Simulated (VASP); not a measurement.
Write the native input for VASP 6.6.1 that does the following.

| Item | Value |
| --- | --- |
| Task | single point |
| Functional | HSE06 |
| Potentials or basis | VASP PAW PBE potentials, release 64 (Pb_d, Se) |
| Cutoff | 520 eV |
| k mesh | 4 × 4 × 4 |
| Occupations | gaussian, width 0.01 eV |
| Spin | no spin polarisation |
| Dipole correction | no |
| Grid for exact exchange (PRECFOCK) | Normal |
| Further INCAR settings | ALGO = Normal; EDIFF = 1e-06; NBANDS = 28 |
| Share of exact exchange | 0.25 |
| Screening parameter | 0.2079 1/Å |

The system is PbSe.

```xyz
4
Lattice="0.0000 6.5387 3.0737 3.0737 0.0000 3.0737 3.0737 6.5387 0.0000" Properties=species:S:1:pos:R:3 pbc="T T T"
Pb    3.0737    1.8426    3.0216
Pb    3.0737   11.2348    3.0216
Se    3.0737    8.4459    3.0213
Se    3.0737    4.6315    3.0213
```

The input as run:

POSCAR

```
PbSe
1.0
    0.0000000000      6.5386896052      3.0736697802
    3.0736711420      0.0000000000      3.0736697802
    3.0736711420      6.5386896052      0.0000000000
Pb Se
2 2
Direct
    0.1324252531      0.8506268962      0.1493731038
    0.8506268962      0.1324252531      0.8675747469
    0.6373131566      0.3456356941      0.6543643059
    0.3456356941      0.6373131566      0.3626868434
```

INCAR.step1

```
ALGO = Normal ; EDIFF = 1E-5
ENCUT = 520 ; GGA = PE
ISIF = 2 ; ISMEAR = 0
KPAR = 4 ; LASPH = T
LCHARG = F ; LREAL = F
LWAVE = T ; NBANDS = 28
NELM = 60 ; PREC = Accurate
SIGMA = 0.01
```

INCAR.step2

```
ALGO = Normal ; EDIFF = 1E-6
ENCUT = 520 ; GGA = PE
HFSCREEN = 0.2079 ; ISIF = 2
ISMEAR = 0 ; ISTART = 1
KPAR = 4 ; LASPH = T
LCHARG = F ; LHFCALC = T
LREAL = F ; LWAVE = F
NBANDS = 28 ; NELM = 60
PREC = Accurate ; PRECFOCK = Normal
SIGMA = 0.01
```

KPOINTS

```
k-points
0
Gamma
  4 4 4
```

Potentials or basis: VASP PAW PBE potentials, release 64 (Pb_d, Se).

Command:

```bash
$ cat potpaw_PBE.64/Pb_d/POTCAR potpaw_PBE.64/Se/POTCAR > POTCAR
$ cp INCAR.step1 INCAR
$ mpirun -np 4 vasp_std > vasp.out
$ cp INCAR.step2 INCAR
$ mpirun -np 4 vasp_std > vasp.out
```

It gave:

```yaml
Pressure: 0.5 GPa
Largest_force: 0.152 eV/Å
Band_gap_on_the_k_mesh: 1.13 eV (least direct gap 1.68 eV)
```

Caveat: the PAW data sets were made with another functional, which shifts forces and pressure a little; spin-orbit coupling is left out, which moves the levels of the heavy elements.

Run time: 71 min on 4 MPI ranks on Intel(R) Xeon(R) Platinum 8259CL CPU @ 2.50GHz (Skylake/Cascade Lake), on a shared host, peak memory 0.48 GiB a rank.
